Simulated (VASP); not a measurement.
# P (P6/mmm) in VASP: further runs

The runs below take P through single point, relaxation of cell and atoms, with PBE.

All numbers are computed with VASP 6.6.1; they aren't measurements. Logs are shortened: lines on timing, memory, paths and dates and some standing lists are left out, and cuts for length are marked.

**1. The cell of the first run**

Symmetry: P6/mmm, No. 191, hexagonal system. The conventional cell has a = 4.596 Å, b = 4.596 Å, c = 2.429 Å, α = 90.00°, β = 90.00°, γ = 120.00°. Within 3.2 Å of P (site symmetry 6/mmm) lie 14 P at 2.43 to 2.92 Å. Within 3.2 Å of P (site symmetry -6m2) lie 11 P at 2.43 to 2.92 Å.

This isn't the form of P at room conditions, which is orthorhombic.

**2. Single point, PBE**

INCAR reads:

```
SYSTEM = P
ALGO     = Normal         ! electronic algorithm
EDIFF    = 1E-6           ! SCF threshold, eV
ENCUT    = 520            ! plane-wave cutoff, eV
GGA      = PE             ! functional
ISIF     = 2              ! what is computed and relaxed
ISMEAR   = 0              ! smearing method
LASPH    = .True.         ! aspherical terms in the spheres
LCHARG   = .False.        ! write CHGCAR
LREAL    = .False.        ! projectors in reciprocal space
LWAVE    = .False.        ! write WAVECAR
NBANDS   = 14             ! bands
NELM     = 100            ! most SCF steps
PREC     = Accurate       ! precision mode
SIGMA    = 0.1            ! smearing width, eV
```

KPOINTS reads:

```
k-points
0
Gamma
  6 6 6
  0 0 0
```

POSCAR reads:

```
P
1.0
    4.5964635215      0.0000000000      0.0000000000
   -2.2982317608      3.9806541772      0.0000000000
    0.0000000000      0.0000000000      2.4289849615
P
3
Direct
    0.0000000000      0.0000000000      0.0000000000
    0.3333333333      0.6666666667      0.5000000000
    0.6666666667      0.3333333333      0.5000000000
```

Potentials or basis: VASP PAW PBE potentials, release 64 (P).

Launch:

```bash
$ cat potpaw_PBE.64/P/POTCAR > POTCAR
$ mpirun -np 1 vasp_std > vasp.out
```

OUTCAR:

```text
SYSTEM = P
   EDIFF = 1E-6
   ENCUT = 520
   GGA = PE
   ISIF = 2
   ISMEAR = 0
   LASPH = .True.
   LREAL = .False.
   NELM = 100
   PREC = Accurate

 ion  position               nearest neighbor table
   1  0.000  0.000  0.000-   2 2.92   3 2.92   2 2.92   3 2.92   3 2.92   3 2.92   2 2.92   2 2.92
                             3 2.92   3 2.92   2 2.92   2 2.92
   2  0.333  0.667  0.500-   3 2.65   3 2.65   3 2.65   1 2.92   1 2.92   1 2.92   1 2.92   1 2.92
                             1 2.92
   3  0.667  0.333  0.500-   2 2.65   2 2.65   2 2.65   1 2.92   1 2.92   1 2.92   1 2.92   1 2.92
                             1 2.92

  LATTYP: Found a hexagonal cell.
 ALAT       =     4.5964635215
 C/A-ratio  =     0.5284464785

  Lattice vectors:

 A1 = (   4.5964635215,   0.0000000000,   0.0000000000)
 A2 = (  -2.2982317608,   3.9806541772,   0.0000000000)
 A3 = (   0.0000000000,   0.0000000000,   2.4289849615)

Analysis of symmetry for initial positions (statically):
=====================================================================
 Subroutine PRICEL returns:
 Original cell was already a primitive cell.

 Routine SETGRP: Setting up the symmetry group for a
 hexagonal supercell.

 Subroutine GETGRP returns: Found 24 space group operations
 (whereof 24 operations were pure point group operations)
 out of a pool of 24 trial point group operations.

The static configuration has the point symmetry D_6h.

Analysis of symmetry for dynamics (positions and initial velocities):
=====================================================================
 Subroutine PRICEL returns:
 Original cell was already a primitive cell.

 Routine SETGRP: Setting up the symmetry group for a
 hexagonal supercell.

 Subroutine GETGRP returns: Found 24 space group operations
 (whereof 24 operations were pure point group operations)
 out of a pool of 24 trial point group operations.

The dynamic configuration has the point symmetry D_6h.

 Subroutine INISYM returns: Found 24 space group operations
 (whereof 24 operations are pure point group operations),
 and found     1 'primitive' translations

----------------------------------------------------------------------------------------

                                     Primitive cell

  volume of cell :      44.4430

  direct lattice vectors                    reciprocal lattice vectors
     4.596463521  0.000000000  0.000000000     0.217558563  0.125607495  0.000000000
    -2.298231761  3.980654177  0.000000000     0.000000000  0.251214990  0.000000000
     0.000000000  0.000000000  2.428984961     0.000000000  0.000000000  0.411694603

  length of vectors
     4.596463521  4.596463522  2.428984961     0.251214990  0.251214990  0.411694603

  position of ions in fractional coordinates (direct lattice)
     0.000000000  0.000000000  0.000000000
     0.333333333  0.666666667  0.500000000
     0.666666667  0.333333333  0.500000000

  ion indices of the primitive-cell ions
   primitive index   ion index
                 1           1
                 2           2
                 3           3

----------------------------------------------------------------------------------------

 KPOINTS: k-points

Automatic generation of k-mesh.
 Grid dimensions read from file:
 generate k-points for:    6    6    6

 Generating k-lattice:

  Cartesian coordinates                     Fractional coordinates (reciprocal lattice)
     0.036259761  0.020934583  0.000000000     0.166666667  0.000000000  0.000000000
     0.000000000  0.041869165  0.000000000     0.000000000  0.166666667  0.000000000
     0.000000000  0.000000000  0.068615767     0.000000000  0.000000000  0.166666667

  Length of vectors
     0.041869165  0.041869165  0.068615767

  Shift w.r.t. Gamma in fractional coordinates (k-lattice)
     0.000000000  0.000000000  0.000000000

 Subroutine IBZKPT returns following result:
 ===========================================

 Found     28 irreducible k-points:

 Following reciprocal coordinates:
            Coordinates               Weight
  0.000000  0.000000  0.000000      1.000000
  0.166667  0.000000  0.000000      6.000000
  0.333333  0.000000  0.000000      6.000000
  0.500000  0.000000  0.000000      3.000000
  0.166667  0.166667  0.000000      6.000000
  0.333333  0.166667  0.000000     12.000000
[... 16 lines left out ...]
  0.166667  0.000000  0.500000      6.000000
  0.333333  0.000000  0.500000      6.000000
 [... further k-points ...]
   k-points           NKPTS =     28   k-points in BZ     NKDIM =     28   number of bands    NBANDS=     14
   number of dos      NEDOS =    301   number of ions     NIONS =      3
   total plane-waves  NPLWV =  23328
   dimension x,y,z NGX =    36 NGY =   36 NGZ =   18
   dimension x,y,z NGXF=    72 NGYF=   72 NGZF=   36
   ions per type =               3
   NGX,Y,Z   is equivalent  to a cutoff of  13.02, 13.02, 12.32 a.u.
   NGXF,Y,Z  is equivalent  to a cutoff of  26.04, 26.04, 24.64 a.u.
 SYSTEM =  P
   PREC   = accura    normal or accurate (medium, high low for compatibility)
   ISTART =      0    job   : 0-new  1-cont  2-samecut
   ICHARG =      2    charge: 1-file 2-atom 10-const
   ISPIN  =      1    spin polarized calculation?
   LNONCOLLINEAR =      F non collinear calculations
   LSORBIT =      F    spin-orbit coupling
   LASPH  =      T    aspherical Exc in radial PAW
   ENCUT  =  520.0 eV  38.22 Ry    6.18 a.u.   8.55  8.55  4.52*2*pi/ulx,y,z
   NELM   =    100;   NELMIN=  2; NELMDL= -5     # of ELM steps
   EDIFF  = 0.1E-05   stopping-criterion for ELM
   LREAL  =      F    real-space projection
   EDIFFG = 0.1E-04   stopping-criterion for IOM
   NSW    =      0    number of steps for IOM
   IBRION =     -1    ionic relax: 0-MD 1-quasi-New 2-CG
   NFREE  =      0    steps in history (QN), initial steepest desc. (CG)
   ISIF   =      2    stress and relaxation
   ISYM   =      2    0-nonsym 1-usesym 2-fastsym
   POTIM  = 0.5000    time-step for ionic-motion
   TEBEG  =    0.0;   TEEND  =   0.0 temperature during run
   PSTRESS=    0.0 pullay stress
   NELECT =      15.0000    total number of electrons
   NUPDOWN=      -1.0000    fix difference up-down
   EMIN   =  10.00;   EMAX   =-10.00  energy-range for DOS
   EFERMI =   0.00;   METHOD = LEGACY
   ISMEAR =     0;   SIGMA  =   0.10  broadening in eV -4-tet -1-fermi 0-gaus
   EFERMI_NEDOS =   21; number of points for ismear=-14 and -15
   IALGO  =     38    algorithm
   IMIX   =      4    mixing-type and parameters
     AMIX     =   0.40;   BMIX     =  1.00
     AMIX_MAG =   1.60;   BMIX_MAG =  1.00
  volume/ion in A,a.u.               =      14.81        99.97
  Fermi-wavevector in a.u.,A,eV,Ry     =   1.139823  2.153954 17.676652  1.299197
  Thomas-Fermi vector in A             =   2.276526
   LORBIT       =      0    0 simple, 1 ext, 2 COOP (PROOUT), +10 PAW based schemes
   GGA     = PE    functional components
   LHFCALC =     F    Hartree Fock is set to
   AEXX    =    0.0000 exact exchange contribution
   IVDW    =     0    specifies the selected vdW correction
   LEPSILON=     F    determine dielectric tensor
   LRPA    =     F    only Hartree local field effects (RPA)
 non-spin polarized calculation
 Gauss-broadening in eV      SIGMA  =   0.10
  energy-cutoff  :      520.00
  volume of cell :       44.44
 maximum number of plane-waves:      1215
 NGX is ok and might be reduce to    36

 number of electron      14.9999994 magnetization

 Free energy of the ion-electron system (eV)
  ---------------------------------------------------
  ext. energy  EPLUGINS =         0.00000000
  ---------------------------------------------------
  free energy    TOTEN  =       -14.05300453 eV

  energy without entropy =      -14.04882677  energy(sigma->0) =      -14.05091565

 E-fermi :   9.5585     XC(G=0): -11.3657

 val. band max:        9.5093872539   @ k =   0.0000   0.0000   0.3333
 cond. band min:       9.5691563537   @ k =   0.0000   0.0000   0.1667
 fundamental gap:      0.0597690998
 Fermi energy:         9.5584671103

 k-point     1 :       0.0000    0.0000    0.0000
  band No.  band energies     occupation
      1      -6.6970      2.00000
      2      -0.4240      2.00000
      3      -0.4163      2.00000
      4       3.6207      2.00000
      5       3.6207      2.00000
      6       3.8238      2.00000
      7       3.8238      2.00000
      8      14.7703      0.00000
      9      14.7703      0.00000
     10      14.9402      0.00000
     11      17.5529      0.00000
     12      18.6633      0.00000
     13      18.7501      0.00000
     14      19.8659      0.00000

 k-point     2 :       0.1667    0.0000    0.0000
  band No.  band energies     occupation
      1      -6.4571      2.00000
      2      -1.2921      2.00000
      3      -0.8612      2.00000
      4       2.5444      2.00000
      5       3.6218      2.00000
      6       5.3480      2.00000
      7       5.9855      2.00000
      8      13.0920      0.00000
      9      14.0983      0.00000
     10      15.1273      0.00000
     11      17.8502      0.00000
     12      18.3903      0.00000
     13      18.5446      0.00000
     14      20.1478      0.00000
[... 343 lines left out ...]
      1      -1.1178      2.00000
      2       0.0127      2.00000
      3       4.0187      2.00000
      4       4.7297      2.00000
      5       4.9439      2.00000
      6       5.2105      2.00000
      7       6.9979      2.00000
      8       8.2322      2.00000
      9       8.7917      2.00000
     10       9.6107      0.45973
     11      10.6398      0.00000
     12      11.1750      0.00000
     13      13.1929      0.00000
     14      13.7127      0.00000

 k-point    24 :       0.3333    0.0000    0.5000
  band No.  band energies     occupation
      1      -0.4423      2.00000
      2       0.6489      2.00000
      3       2.3280      2.00000
      4       3.3208      2.00000
      5       4.3608      2.00000
      6       4.7648      2.00000
      7       6.4787      2.00000
      8       8.3395      2.00000
      9       9.9035      0.00000
     10      10.8990      0.00000
     11      12.3442      0.00000
     12      13.1770      0.00000
     13      14.9453      0.00000
     14      16.2138      0.00000

 [... further k-points ...]

------------------------ aborting loop because EDIFF is reached ----------------------------------------

  FORCE on cell =-STRESS in cart. coord.  units (eV):
  Direction    XX          YY          ZZ          XY          YZ          ZX
  --------------------------------------------------------------------------------------
  -------------------------------------------------------------------------------------
  Total       -0.0907322     -0.0907322      0.0170754      0.0000000      0.0000000     -0.0000000
  in kB       -3.2709142     -3.2709142      0.6155713      0.0000000      0.0000000     -0.0000000
  external PRESSURE =      -1.9754191 kB  Pullay stress =       0.0000000 kB

 VOLUME and BASIS-vectors are now :
 -----------------------------------------------------------------------------
  energy-cutoff  :      520.00
  volume of cell :       44.44
      direct lattice vectors                 reciprocal lattice vectors
     4.596463521  0.000000000  0.000000000     0.217558563  0.125607495  0.000000000
    -2.298231761  3.980654177  0.000000000     0.000000000  0.251214990  0.000000000
     0.000000000  0.000000000  2.428984961     0.000000000  0.000000000  0.411694603

 POSITION                                       TOTAL-FORCE (eV/Angst)
 -----------------------------------------------------------------------------------
      0.00000      0.00000      0.00000         0.000000      0.000000      0.000000
     -0.00000      2.65377      1.21449         0.000000     -0.000000      0.000000
      2.29823      1.32688      1.21449        -0.000000      0.000000      0.000000
 -----------------------------------------------------------------------------------
    total drift:                                0.000000     -0.000000     -0.000000

  FREE ENERGIE OF THE ION-ELECTRON SYSTEM (eV)
  ---------------------------------------------------
  free  energy   TOTEN  =       -14.0530045267 eV

  energy  without entropy=      -14.0488267743  energy(sigma->0) =      -14.05091565
```

Run time: 4.8 s. Hardware: 1 thread of Intel Xeon 6975P-C (Granite Rapids), shared host; peak memory 0.15 GiB.

Results:

```
Free energy            : -14.0530 eV
Pressure               : -0.2 GPa
Band gap on the k mesh : zero (an odd number of electrons rules out a gap without spin polarisation)
```

Caveat: the k points lie up to 0.43 Å⁻¹ apart, too coarse for converged energies and pressures of a metal; an odd number of electrons without spin polarisation forces a metal; a magnetic or distorted state may lie lower.

**3. Relaxation of cell and atoms, PBE**

This run uses another cell than the first one, of 31.97 Å³/atom.

INCAR reads:

```
PREC     = Accurate       # precision mode
ENCUT    = 600            # plane-wave cutoff, eV
EDIFF    = 1E-7           # SCF threshold, eV
ISMEAR   = 0              # smearing method
SIGMA    = 0.1            # smearing width, eV
LREAL    = False          # projectors in reciprocal space
LASPH    = True           # aspherical terms in the spheres
NELM     = 60             # most SCF steps
ALGO     = Normal         # electronic algorithm
ISIF     = 3              # what is computed and relaxed
LWAVE    = False          # write WAVECAR
LCHARG   = False          # write CHGCAR
GGA      = PE             # functional
IBRION   = 2              # ionic algorithm
NSW      = 90             # ionic steps
EDIFFG   = -0.04          # ionic threshold
```

KPOINTS reads:

```
regular mesh
0
Gamma
  6 6 6
```

POSCAR reads:

```
P
1.0
    5.6529868895      0.0000000000      0.0000000000
   -2.8264934447      4.8956302536      0.0000000000
    0.0000000000      0.0000000000      3.4655267453
P
3
Direct
    0.0000000000      0.0000000000      0.0000000000
    0.3333333333      0.6666666667      0.5000000000
    0.6666666667      0.3333333333      0.5000000000
```

Potentials or basis: VASP PAW PBE potentials, release 64 (P).

Launch:

```bash
$ cat potpaw_PBE.64/P/POTCAR > POTCAR
$ mpirun -np 1 vasp_std > vasp.out
```

It took 94 s on 1 thread of Intel Xeon 6975P-C (Granite Rapids), shared host; peak memory 0.25 GiB.

The run converged. Its results:

```
Free energy                           : -13.9950 eV
Relaxed volume                        : 14.31 Å³/atom
Relaxed cell                          : a = 4.342 Å, b = 4.342 Å, c = 2.628 Å, α = 90.00°, β = 90.00°, γ = 120.00°
Space group after relaxing (to 0.1 Å) : P6/mmm (No. 191)
Pressure after relaxing               : -0.2 GPa
```

Stress tensor (GPa, compression positive):
```
-0.14  0.00  0.00
 0.00 -0.14  0.00
 0.00  0.00 -0.37
```

Final structure:
```
P
1.0
     4.34244    0.00000    0.00000
    -2.17122    3.76066    0.00000
     0.00000    0.00000    2.62802
P
3
Cartesian
  2.1712 3.7607 0.0000
  0.0000 2.5071 1.3140
  2.1712 1.2536 1.3140
```

Levels at points of the mesh, in eV from the Fermi level:
```tsv
k point	band 4	band 5	band 6	band 7	band 8	band 9	band 10	band 11
(0.00, 0.00, 0.00)	-5.59	-5.59	-5.22	-5.22	2.27	5.87	7.23	7.23
(0.50, 0.00, 0.00)	-7.79	-0.51	-0.12	1.09	1.69	3.16	4.27	4.29
(0.00, 0.00, 0.50)	-3.19	-2.92	-2.88	-2.88	-2.39	-0.74	-0.74	-0.09
(0.50, 0.00, 0.50)	-7.15	-5.00	-4.15	-3.97	-1.82	2.46	3.24	4.29
```

Caveat: the volume moved by over 15 % at a fixed basis, so the end points are rough; the highest band is partly filled, so the run has too few bands.

The gap in the log of VASP goes by the Fermi energy; the results here count the filled bands.